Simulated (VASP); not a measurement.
# HgS (P3_221) in VASP: relaxation of cell and atoms with PBEsol+D3(BJ)

Aim: the relaxation of cell and atoms of HgS with PBEsol+D3(BJ).

Everything below comes from runs of VASP 6.6.1. Logs are shortened: lines on timing, memory, paths and dates and some standing lists are left out, and cuts for length are marked.

## Step 1: The cell of the first run

Symmetry: P3_221, No. 154, trigonal system. The conventional cell has a = 4.145 Å, b = 4.145 Å, c = 9.496 Å, α = 90.00°, β = 90.00°, γ = 120.00°. Hg (site symmetry 2) has 4 S at 2.37 to 3.09 Å within 3.1 Å. S (site symmetry 2) has 4 Hg at 2.37 to 3.09 Å within 3.1 Å.

## Step 2: Relaxation of cell and atoms, PBEsol+D3(BJ), target pressure 5 GPa, at which the enthalpy is minimised

Contents of INCAR:

```
PREC = Accurate ; ENCUT = 500
EDIFF = 1E-7 ; ISMEAR = 0
SIGMA = 0.03 ; LREAL = False
LASPH = True ; NELM = 120
ALGO = Normal ; ISIF = 3
LWAVE = False ; LCHARG = False
GGA = PS ; IVDW = 12
IBRION = 2 ; NSW = 80
EDIFFG = -0.005 ; PSTRESS = 50.0
GGA_COMPAT = False ; NELMIN = 4
```

Contents of KPOINTS:

```
regular mesh
0
Gamma
  9 9 4
```

Contents of POSCAR:

```
HgS
1.0
    4.1450000000      0.0000000000      0.0000000000
   -2.0725000000      3.5896752987      0.0000000000
    0.0000000000      0.0000000000      9.4960000000
Hg S
3 3
Direct
    0.7198000000      0.0000000000      0.6666666667
    0.0000000000      0.7198000000      0.3333333333
    0.2802000000      0.2802000000      0.0000000000
    0.4889000000      0.0000000000      0.1666666667
    0.0000000000      0.4889000000      0.8333333333
    0.5111000000      0.5111000000      0.5000000000
```

Potentials or basis: VASP PAW PBE potentials, release 64 (Hg, S).

Launch:

```
cat potpaw_PBE.64/Hg/POTCAR potpaw_PBE.64/S/POTCAR > POTCAR
mpirun -np 1 vasp_std > vasp.out
```

OUTCAR:

```text
PREC = Accurate
   ENCUT = 500
   EDIFF = 1E-7
   ISMEAR = 0
   LREAL = False
   LASPH = True
   NELM = 120
   ISIF = 3
   GGA = PS
   IVDW = 12
   IBRION = 2
   NSW = 80
   EDIFFG = -0.005
   PSTRESS = 50.0
   NELMIN = 4
 IVDW          = 12

 ion  position               nearest neighbor table
   1  0.720  0.000  0.667-   5 2.37   6 2.37   5 3.09   6 3.09   5 3.29   6 3.29   3 3.75   2 3.75

   2  0.000  0.720  0.333-   4 2.37   6 2.37   4 3.09   6 3.09   4 3.29   6 3.29   3 3.75   1 3.75

   3  0.280  0.280  0.000-   5 2.37   4 2.37   5 3.09   4 3.09   4 3.29   5 3.29   1 3.75   2 3.75

   4  0.489  0.000  0.167-   2 2.37   3 2.37   2 3.09   3 3.09   2 3.29   3 3.29
   5  0.000  0.489  0.833-   1 2.37   3 2.37   1 3.09   3 3.09   1 3.29   3 3.29
   6  0.511  0.511  0.500-   2 2.37   1 2.37   2 3.09   1 3.09   1 3.29   2 3.29

  LATTYP: Found a hexagonal cell.
 ALAT       =     4.1450000000
 C/A-ratio  =     2.2909529554

  Lattice vectors:

 A1 = (   4.1450000000,   0.0000000000,   0.0000000000)
 A2 = (  -2.0725000000,   3.5896752987,   0.0000000000)
 A3 = (   0.0000000000,   0.0000000000,   9.4960000000)

Analysis of symmetry for initial positions (statically):
=====================================================================
 Subroutine PRICEL returns:
 Original cell was already a primitive cell.

 Routine SETGRP: Setting up the symmetry group for a
 hexagonal supercell.

 Subroutine GETGRP returns: Found  6 space group operations
 (whereof  2 operations were pure point group operations)
 out of a pool of 24 trial point group operations.

The static configuration has the point symmetry C_2 .
 The point group associated with its full space group is D_3 .

Analysis of symmetry for dynamics (positions and initial velocities):
=====================================================================
 Subroutine PRICEL returns:
 Original cell was already a primitive cell.

 Routine SETGRP: Setting up the symmetry group for a
 hexagonal supercell.

 Subroutine GETGRP returns: Found  6 space group operations
 (whereof  2 operations were pure point group operations)
 out of a pool of 24 trial point group operations.

The dynamic configuration has the point symmetry C_2 .
 The point group associated with its full space group is D_3 .

 Subroutine INISYM returns: Found  6 space group operations
 (whereof  2 operations are pure point group operations),
 and found     1 'primitive' translations

----------------------------------------------------------------------------------------

                                     Primitive cell

  volume of cell :     141.2929

  direct lattice vectors                    reciprocal lattice vectors
     4.145000000  0.000000000  0.000000000     0.241254524  0.139288364  0.000000000
    -2.072500000  3.589675299  0.000000000     0.000000000  0.278576728  0.000000000
     0.000000000  0.000000000  9.496000000     0.000000000  0.000000000  0.105307498

  length of vectors
     4.145000000  4.145000000  9.496000000     0.278576728  0.278576728  0.105307498

  position of ions in fractional coordinates (direct lattice)
     0.719800000  0.000000000  0.666666667
     0.000000000  0.719800000  0.333333333
     0.280200000  0.280200000  0.000000000
     0.488900000  0.000000000  0.166666667
     0.000000000  0.488900000  0.833333333
     0.511100000  0.511100000  0.500000000

  ion indices of the primitive-cell ions
   primitive index   ion index
                 1           1
                 2           2
                 3           3
                 4           4
                 5           5
                 6           6

----------------------------------------------------------------------------------------

 KPOINTS: regular mesh

Automatic generation of k-mesh.
 Grid dimensions read from file:
 generate k-points for:    9    9    4

 Generating k-lattice:

  Cartesian coordinates                     Fractional coordinates (reciprocal lattice)
     0.026806058  0.015476485  0.000000000     0.111111111  0.000000000  0.000000000
     0.000000000  0.030952970  0.000000000     0.000000000  0.111111111  0.000000000
     0.000000000  0.000000000  0.026326874     0.000000000  0.000000000  0.250000000

  Length of vectors
     0.030952970  0.030952970  0.026326874

  Shift w.r.t. Gamma in fractional coordinates (k-lattice)
     0.000000000  0.000000000  0.000000000

 Subroutine IBZKPT returns following result:
 ===========================================

 Found     43 irreducible k-points:

 Following reciprocal coordinates:
            Coordinates               Weight
  0.000000  0.000000  0.000000      1.000000
  0.111111  0.000000  0.000000      6.000000
  0.222222  0.000000  0.000000      6.000000
  0.333333  0.000000  0.000000      6.000000
  0.444444  0.000000  0.000000      6.000000
  0.111111  0.111111  0.000000      6.000000
[... 16 lines left out ...]
  0.222222  0.111111  0.250000     12.000000
 -0.111111  0.333333  0.250000     12.000000
 [... further k-points ...]
   k-points           NKPTS =     43   k-points in BZ     NKDIM =     43   number of bands    NBANDS=     32
   number of dos      NEDOS =    301   number of ions     NIONS =      6
   total plane-waves  NPLWV =  63000
   dimension x,y,z NGX =    30 NGY =   30 NGZ =   70
   dimension x,y,z NGXF=    60 NGYF=   60 NGZF=  140
   ions per type =               3   3
   NGX,Y,Z   is equivalent  to a cutoff of  12.03, 12.03, 12.25 a.u.
   NGXF,Y,Z  is equivalent  to a cutoff of  24.06, 24.06, 24.51 a.u.
 SYSTEM =  unknown system
   PREC   = accura    normal or accurate (medium, high low for compatibility)
   ISTART =      0    job   : 0-new  1-cont  2-samecut
   ICHARG =      2    charge: 1-file 2-atom 10-const
   ISPIN  =      1    spin polarized calculation?
   LNONCOLLINEAR =      F non collinear calculations
   LSORBIT =      F    spin-orbit coupling
   LASPH  =      T    aspherical Exc in radial PAW
   ENCUT  =  500.0 eV  36.75 Ry    6.06 a.u.   7.56  7.56 17.31*2*pi/ulx,y,z
   NELM   =    120;   NELMIN=  4; NELMDL= -5     # of ELM steps
   EDIFF  = 0.1E-06   stopping-criterion for ELM
   LREAL  =      F    real-space projection
   EDIFFG = -.5E-02   stopping-criterion for IOM
   NSW    =     80    number of steps for IOM
   IBRION =      2    ionic relax: 0-MD 1-quasi-New 2-CG
   NFREE  =      1    steps in history (QN), initial steepest desc. (CG)
   ISIF   =      3    stress and relaxation
   ISYM   =      2    0-nonsym 1-usesym 2-fastsym
   POTIM  = 0.5000    time-step for ionic-motion
   TEBEG  =    0.0;   TEEND  =   0.0 temperature during run
   PSTRESS=   50.0 pullay stress
   NELECT =      54.0000    total number of electrons
   NUPDOWN=      -1.0000    fix difference up-down
   EMIN   =  10.00;   EMAX   =-10.00  energy-range for DOS
   EFERMI =   0.00;   METHOD = LEGACY
   ISMEAR =     0;   SIGMA  =   0.03  broadening in eV -4-tet -1-fermi 0-gaus
   EFERMI_NEDOS =   21; number of points for ismear=-14 and -15
   IALGO  =     38    algorithm
   IMIX   =      4    mixing-type and parameters
     AMIX     =   0.40;   BMIX     =  1.00
     AMIX_MAG =   1.60;   BMIX_MAG =  1.00
  volume/ion in A,a.u.               =      23.55       158.92
  Fermi-wavevector in a.u.,A,eV,Ry     =   1.188044  2.245078 19.203931  1.411449
  Thomas-Fermi vector in A             =   2.324182
   LORBIT       =      0    0 simple, 1 ext, 2 COOP (PROOUT), +10 PAW based schemes
   GGA     = PS    functional components
   LHFCALC =     F    Hartree Fock is set to
   AEXX    =    0.0000 exact exchange contribution
   IVDW    =    12    specifies the selected vdW correction
   LEPSILON=     F    determine dielectric tensor
   LRPA    =     F    only Hartree local field effects (RPA)
 conjugate gradient relaxation of ions
 non-spin polarized calculation
 Gauss-broadening in eV      SIGMA  =   0.03
  energy-cutoff  :      500.00
  volume of cell :      141.29
 maximum number of plane-waves:      3622
 NGX is ok and might be reduce to    30
   NGX = 15   NGY = 15   NGZ = 35

--------------------------------------- Ionic step        1  -------------------------------------------

 number of electron      54.0000005 magnetization

 Free energy of the ion-electron system (eV)
  ---------------------------------------------------
  ext. energy  EPLUGINS =         0.00000000
  ---------------------------------------------------
  free energy    TOTEN  =       -15.75166315 eV

  energy without entropy =      -15.75166315  energy(sigma->0) =      -15.75166315

 E-fermi :   2.4038     XC(G=0):  -9.9838

 val. band max:        2.2268796426   @ k =   0.0000   0.0000   0.2500
 cond. band min:       3.5962726166   @ k =   0.0000   0.0000   0.0000
 fundamental gap:      1.3693929740
 Fermi energy:         2.4038466973

 k-point     1 :       0.0000    0.0000    0.0000
  band No.  band energies     occupation
      1     -11.1409      2.00000
      2     -10.1575      2.00000
      3     -10.1575      2.00000
      4      -5.1063      2.00000
      5      -5.1063      2.00000
      6      -4.6353      2.00000
[... 829 lines left out ...]
     31       6.4766      0.00000
     32       7.5170      0.00000

 [... further k-points ...]

------------------------ aborting loop because EDIFF is reached ----------------------------------------

 Edisp (eV)   -1.81914

 E8    (eV) :    -1.1586
[... 125 lines left out ...]
  energy  without entropy=      -17.4554168148  energy(sigma->0) =      -17.45541681

  enthalpy is  TOTEN    =       -13.3935856449 eV   P V=        4.0618311699

[... ionic steps 4 to 19 ...]

--------------------------------------- Ionic step       20  -------------------------------------------

 number of electron      53.9999994 magnetization

------------------------ aborting loop because EDIFF is reached ----------------------------------------
[... 87 lines left out ...]
--------------------------------------- Ionic step       22  -------------------------------------------

 number of electron      53.9999995 magnetization

 Free energy of the ion-electron system (eV)
  ---------------------------------------------------
  ext. energy  EPLUGINS =         0.00000000
  ---------------------------------------------------
  free energy    TOTEN  =       -15.36995200 eV

  energy without entropy =      -15.36995200  energy(sigma->0) =      -15.36995200

 E-fermi :   4.2943     XC(G=0): -10.9239

 val. band max:        4.1327242585   @ k =   0.0000   0.0000   0.5000
 cond. band min:       4.8325202363   @ k =   0.4444   0.0000   0.0000
 fundamental gap:      0.6997959778
 Fermi energy:         4.2943487929

 k-point     1 :       0.0000    0.0000    0.0000
  band No.  band energies     occupation
      1     -10.1500      2.00000
      2      -9.0448      2.00000
      3      -9.0448      2.00000
      4      -3.6342      2.00000
      5      -3.6342      2.00000
      6      -3.3681      2.00000
[... 829 lines left out ...]
     31       8.5318      0.00000
     32       9.4843      0.00000

 [... further k-points ...]

------------------------ aborting loop because EDIFF is reached ----------------------------------------

 Edisp (eV)   -2.16054

 E8    (eV) :    -1.3747
[... 33 lines left out ...]
  energy  without entropy=      -17.5304924189  energy(sigma->0) =      -17.53049242

  enthalpy is  TOTEN    =       -13.8168745400 eV   P V=        3.7136178789

 reached required accuracy - stopping structural energy minimisation
```

It took 36 min on 1 thread of Intel Xeon Platinum 8488C (Sapphire Rapids), shared host; peak memory 0.35 GiB.

Results:

| Property | Result |
| --- | --- |
| Free energy | -17.5305 eV |
| Relaxed volume | 19.83 Å³/atom |
| Relaxed cell | a = 3.874 Å, b = 3.874 Å, c = 9.155 Å, α = 90.00°, β = 90.00°, γ = 120.00° |
| Space group after relaxing (to 0.05 Å) | P3_221 (No. 154) |
| Energy change on relaxing (the enthalpy is what falls) | +6.7 meV/atom |
| Ionic steps | 22 |
| Pressure after relaxing | 5.0 GPa |
| Band gap on the k mesh | 0.70 eV, indirect (least direct gap 0.89 eV) |
| Dispersion energy per atom | -0.360 eV |

Forces in eV/Å, atoms in the order of the input:
```
Hg   0.003  0.000  0.000
Hg  -0.001  0.002  0.000
Hg  -0.001 -0.002  0.000
S    0.001  0.000  0.000
S    0.000  0.001  0.000
S    0.000 -0.001  0.000
```

The path:
```
step  energy change (eV)  largest force (eV/Å)  pressure (GPa)  volume (Å³)
   1              0.0000                0.2551           -1.09       141.29
   2              0.4104                1.5795           10.63       123.76
   3              0.1154                1.0200            5.31       130.16
   4              0.0687                0.7702            5.39       127.28
   5              0.1449                0.2806            6.94       119.18
   6             -0.0133                0.2502            1.34       124.84
   7              0.0497                0.2665            4.41       121.53
   8              0.0426                0.2391            4.45       121.15
   9              0.0340                0.1502            4.64       120.01
  10              0.0874                0.0692            5.46       117.76
  11              0.0546                0.0214            5.07       118.60
  12              0.0575                0.0235            5.11       118.50
  13              0.0366                0.0449            4.64       119.15
  14              0.0398                0.0414            4.72       119.04
  15              0.0420                0.0286            4.86       118.95
  16              0.0446                0.0156            5.01       118.86
  17              0.0449                0.0141            5.02       118.85
  18              0.0442                0.0131            5.01       118.88
  19              0.0419                0.0098            4.99       118.95
  20              0.0374                0.0033            4.93       119.09
  21              0.0389                0.0056            4.95       119.04
  22              0.0403                0.0026            5.01       119.00
```

Final structure:
```cif
data_structure
_symmetry_space_group_name_H-M 'P 1'
_symmetry_Int_Tables_number 1
_cell_length_a 3.8740
_cell_length_b 3.8740
_cell_length_c 9.1555
_cell_angle_alpha 90.000
_cell_angle_beta 90.000
_cell_angle_gamma 120.000
_cell_volume 119.00
loop_
_atom_site_label
_atom_site_type_symbol
_atom_site_fract_x
_atom_site_fract_y
_atom_site_fract_z
_atom_site_occupancy
Hg1 Hg 0.66772 0.00000 0.66667 1
Hg2 Hg 0.00000 0.66772 0.33333 1
Hg3 Hg 0.33228 0.33228 0.00000 1
S1 S 0.55697 0.00000 0.16667 1
S2 S 0.00000 0.55697 0.83333 1
S3 S 0.44303 0.44303 0.50000 1
```

Caveat: the cell is relaxed towards a set pressure, so the enthalpy falls and the energy may rise; the volume moved by over 15 % at a fixed basis, so the end points are rough; the PAW data sets were made with another functional, which shifts forces and pressure a little; spin-orbit coupling is left out, which moves the levels of the heavy elements. A k mesh can miss the band edges.
